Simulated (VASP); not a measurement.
Runs of VASP 6.6.1 on Zr. The structure is that of space group P6_3/mmc (No. 194), or close to it. The cells are those of the table. 

```tsv
cell	gap on the mesh (eV)	pressure (GPa)
a = 3.153, b = 3.153, c = 10.194 Å, angles 90.0, 90.0, 120.0°, 4 atoms	none	8.3
a = 3.285, b = 3.285, c = 10.620 Å, angles 90.0, 90.0, 120.0°, 4 atoms	none	(a)
a = 3.107, b = 3.107, c = 10.044 Å, angles 90.0, 90.0, 120.0°, 4 atoms	none	13.7
a = 3.242, b = 3.242, c = 10.482 Å, angles 90.0, 90.0, 120.0°, 4 atoms	none	0.0
a = 3.198, b = 3.198, c = 10.340 Å, angles 90.0, 90.0, 120.0°, 4 atoms	none	(b)
```

Alike in all rows: task single point; level revPBE; potentials or basis VASP PAW PBE potentials, release 64 (Zr_sv); no spin polarisation; k mesh 13 × 13 × 4; cutoff (eV) 520; smearing fermi-dirac 0.1 eV.

Question: Estimate the missing entries.

Answer: (a) -3.2; (b) 3.8.

Caveats: the PAW data sets were made with another functional, which shifts forces and pressure a little; the cell stands under pressure (at least some runs); the cell stands under tension (at least some runs).

A k mesh can miss the band edges, and the runs leave out spin-orbit coupling on Zr.

A gap of «none» marks levels without a gap at the run's occupations.

Timing: 5 timed runs behind this (revPBE single point; inputs of 4 atoms) took 2.9 to 3.7 min of wall time each (median 3 min), on one MPI rank of AMD EPYC 7R43 (Zen 3). Launch command: `mpirun -np 1 vasp_std > vasp.out`. The hosts were shared with other jobs.
